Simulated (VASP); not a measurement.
**Li3Ag2B4: relaxation of cell and atoms with PBE**

Crystal: Li3Ag2B4.

```
Li Ag B
1.0
     7.71637    0.00000    0.00000
    -3.85818    6.68257    0.00000
     0.00000    0.00000    4.27986
Li Ag B
3 2 4
Direct
  0.50000 0.00000 0.50000
  0.00000 0.50000 0.50000
  0.50000 0.50000 0.50000
  0.00000 0.00000 0.75004
  0.00000 0.00000 0.24996
  0.33333 0.66667 0.00000
  0.66667 0.33333 0.00000
  0.33333 0.66667 0.50000
  0.66667 0.33333 0.50000
```

The cell was generated, and may not be a known phase.

```
Program                : VASP 6.6.1
Task                   : relaxation of cell and atoms
Functional             : PBE
Potentials or basis    : VASP PAW PBE potentials, release 64 (Li_sv, Ag, B)
Cutoff                 : 600 eV
k mesh                 : 6 × 6 × 10
Occupations            : gaussian, width 0.1 eV
Spin                   : no spin polarisation
Dipole correction      : no
Further INCAR settings : ALGO = Fast; EDIFF = 1e-06; IBRION = 2; EDIFFG = -0.01; NSW = 100; ISIF = 3
```

```
Relaxed volume                        : 24.00 Å³/atom
Relaxed cell                          : a = 7.754 Å, b = 7.754 Å, c = 4.148 Å, α = 90.00°, β = 90.00°, γ = 120.00°
Space group after relaxing (to 0.1 Å) : P6/mmm (No. 191)
Energy gained by relaxing             : 11.6 meV/atom
Ionic steps                           : 20
Pressure after relaxing               : 0.0 GPa
Largest force after relaxing          : 0.008 eV/Å
Band gap on the k mesh                : zero (an odd number of electrons rules out a gap without spin polarisation)
```

Forces on the atoms (eV/Å):
```
Li   0.000  0.000  0.000
Li   0.000  0.000  0.000
Li   0.000  0.000  0.000
Ag   0.000  0.000  0.008
Ag   0.000  0.000 -0.008
B    0.000  0.000  0.000
B    0.000  0.000  0.000
B    0.000  0.000  0.000
B    0.000  0.000  0.000
```

Step by step:
```csv
step,energy change (eV),largest force (eV/Å),pressure (GPa),volume (Å³)
1,0.0000,0.0051,-0.66,220.69
2,-0.0958,0.0400,-0.09,217.45
3,-0.0960,0.0408,-0.09,217.38
4,-0.0960,0.2801,-0.09,217.46
5,-0.0962,0.1128,-0.08,217.42
6,-0.0965,0.0577,-0.08,217.39
7,-0.0970,0.1100,-0.08,217.31
8,-0.0970,0.4502,-0.10,217.14
9,-0.0971,0.2679,-0.09,217.23
10,-0.0973,0.2680,-0.09,217.21
11,-0.0977,0.2661,-0.09,217.14
12,-0.0984,0.2624,-0.10,217.01
13,-0.1002,0.2544,-0.13,216.76
14,-0.1035,0.2380,-0.10,216.24
15,-0.0957,0.1989,0.59,215.19
16,-0.1042,0.2319,-0.04,216.06
17,-0.1044,0.2262,0.05,215.91
18,-0.1044,0.2279,0.02,215.95
19,-0.1046,0.1369,0.00,215.99
20,-0.1047,0.0078,0.01,215.98
```

Final structure:
```
Li Ag B
1.0
     7.75400    0.00000    0.00000
    -3.87700    6.71516    0.00000
     0.00000    0.00000    4.14785
Li Ag B
3 2 4
Cartesian
  3.8770 0.0000 2.0739
  -1.9385 3.3576 2.0739
  1.9385 3.3576 2.0739
  0.0000 0.0000 3.1111
  0.0000 0.0000 1.0367
  0.0000 4.4768 0.0000
  3.8770 2.2384 0.0000
  0.0000 4.4768 2.0739
  3.8770 2.2384 2.0739
```

Levels at points of the mesh, in eV from the Fermi level:
```
           k point  band 18  band 19  band 20  band 21  band 22  band 23  band 24  band 25  band 26
(0.00, 0.00, 0.00)    -1.41    -1.41    -1.15    -1.15    -0.98     0.11     0.13     1.90     1.90
(0.50, 0.00, 0.00)    -1.15    -1.15    -1.09    -1.07    -0.99     0.14     0.15     1.78     2.14
(0.00, 0.00, 0.50)    -0.55    -0.40     0.08     0.08     0.16     0.16     0.30     0.30     1.13
(0.50, 0.00, 0.50)    -1.03    -0.74     0.02     0.04     0.33     0.34     0.71     0.88     0.88
```

Run time: 43 min on 1 thread of Intel(R) Xeon(R) 6975P-C (Granite Rapids), with other jobs on the host, peak memory 0.62 GiB.

Caveat: the cutoff is under 1.25 times the usual one of these potentials, so pressure, stress and relaxed cells hold a basis-set (Pulay) error; an odd number of electrons without spin polarisation forces a metal; a magnetic or distorted state may lie lower.
